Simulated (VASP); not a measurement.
Here is a VASP 6.6.1 calculation.

File INCAR:

```
SYSTEM = KYSi4
PREC = Accurate
ENCUT = 600
EDIFF = 1E-6
ISMEAR = 0
SIGMA = 0.1
LREAL = .FALSE.
LASPH = .TRUE.
NELM = 100
ALGO = Normal
ISIF = 3
LWAVE = .FALSE.
LCHARG = .FALSE.
GGA = PE
IVDW = 12
IBRION = 2
NSW = 90
EDIFFG = -0.04
```

Contents of KPOINTS:

```
regular mesh
0
G
  4 4 2
  0 0 0
```

POSCAR

```
KYSi4
1.0
    4.2006422687      0.0000000000      0.0000000000
    0.0000000000      4.2006422687      0.0000000000
    0.0000000000      0.0000000000     13.6855914386
K Y Si
2 2 8
Direct
    0.0000000000      0.5000000000      0.0000000000
    0.5000000000      0.0000000000      0.5000000000
    0.0000000000      0.0000000000      0.2500000000
    0.0000000000      0.0000000000      0.7500000000
    0.5000000000      0.0000000000      0.0882814311
    0.0000000000      0.5000000000      0.5882814311
    0.0000000000      0.5000000000      0.4117185689
    0.5000000000      0.0000000000      0.9117185689
    0.5000000000      0.5000000000      0.3326168291
    0.5000000000      0.5000000000      0.8326168291
    0.5000000000      0.5000000000      0.1673831709
    0.5000000000      0.5000000000      0.6673831709
```

Potentials or basis: VASP PAW PBE potentials, release 64 (K_sv, Y_sv, Si).

Run with:

```bash
$ cat potpaw_PBE.64/K_sv/POTCAR potpaw_PBE.64/Y_sv/POTCAR potpaw_PBE.64/Si/POTCAR > POTCAR
$ mpirun -np 1 vasp_std > vasp.out
```

(1) What does it give for the space group after relaxing (to 0.1 Å)?

(2) What does it give for the relaxed volume?

(3) What does it give for the relaxed cell?

(4) What does it give for the dispersion energy per atom?

## Answers

(1) P4_2/mmc (No. 131).

(2) 20.37 Å³/atom.

(3) a = 4.230 Å, b = 4.230 Å, c = 13.660 Å, α = 90.00°, β = 90.00°, γ = 90.00°.

(4) -0.353 eV.

Caveat: the k points lie up to 0.37 Å⁻¹ apart in the final cell.

The PBE+D3(BJ) cell relaxation behind this (12 atoms in its input) took 8 min (wall time) on one MPI rank of Intel Xeon Platinum 8124M (Skylake/Cascade Lake). The host was shared with other jobs, which can slow a run.
